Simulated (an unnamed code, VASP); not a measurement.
## One calculation of TiAl, two programs

File INCAR:

```
SYSTEM = TiAl
ALGO = Normal ; EDIFF = 1E-6
ENCUT = 500 ; GGA = PS
GGA_COMPAT = .FALSE. ; ISIF = 2
ISMEAR = 0 ; LASPH = .TRUE.
LCHARG = .FALSE. ; LREAL = .FALSE.
LWAVE = .FALSE. ; NBANDS = 14
NELM = 120 ; PREC = Accurate
SIGMA = 0.15
```

Contents of KPOINTS:

```
k-points
0
G
  24 24 14
  0 0 0
```

The input POSCAR:

```
TiAl
1.0
    2.8478212843      0.0000000000      0.0000000000
   -1.4239106421      2.4662855776      0.0000000000
    0.0000000000      0.0000000000      4.6199447408
Ti Al
1 1
Direct
    0.0000000000      0.0000000000     -0.0108226403
    0.3333333333      0.6666666667      0.5000000000
```

Input for the unnamed code:

```yaml
crystal:
  lattice:
    - [2.8478212843, 0.0, 0.0]
    - [-1.4239106421, 2.4662855776, 0.0]
    - [0.0, 0.0, 4.6199447408]
  atoms:
    - { symbol: Ti, position: [0.0, 0.0, -0.0108226403] }
    - { symbol: Al, position: [0.3333333333, 0.6666666667, 0.5] }
basis:
  ecutwfc: 420
kpoints:
  mp_grid: { grid: [24, 24, 14] }
hamiltonian:
  xc: pbesol
scf:
  occupations: { method: gaussian, width: 0.15 }
output:
  forces: true
  stress: true
  eigenvalues: true
```

Change from the starting cell: all Ti atoms moved -0.050 Å, as atom 1 along Cartesian [0 0 1].

Alike in both runs: task single point; functional PBEsol; k mesh 24 × 24 × 14; occupations gaussian, width 0.15 eV; no spin polarisation.

|  | VASP | unnamed code |
| --- | --- | --- |
| version | VASP 6.6.1 | unnamed code |
| potentials or method | VASP PAW PBE potentials, release 64 (Ti_sv, Al) | scalar-relativistic, plane waves, PAW |
| plane-wave cutoff (eV) | 500 | 420 |
| valence electrons in the cell | 15 | 15 |

|  | VASP | unnamed code | unnamed code less VASP |
| --- | --- | --- | --- |
| gap on the k mesh at the Fermi level (eV) | none | none | - |
| pressure (GPa) | 0.1 | 0.1 | 0.00 |
| traceless stress, the component that is largest in VASP (GPa) | 0.01 | -0.06 | -0.072 |
| rms of the force components (eV/Å) | 0.215 | 0.214 | -0.0006 |

VASP's potentials were made for PBE, not for PBEsol. Atom by atom the forces differ by 0.001 eV/Å (rms over components). A gap of «none» marks a metal or a gap that the smearing closes.

How long it took:

|  | unnamed code | VASP |
| --- | --- | --- |
| wall time | 25 s | not given |
| run on | 1 thread | 1 core |
| processor | Arm Neoverse V2 | virtual AMD Turin |
| launch command | `dft run input.yaml --threads 1 --pin off --max-ram 2560MiB --backend cpu --events-out ev --progress --plain --runs-dir out` | `mpirun -np 1 vasp_std > vasp.out` |

Each time is that of a single run on a host shared with other jobs, which can slow it. A run may also have computed things that aren't shown. The unnamed code was a development build.
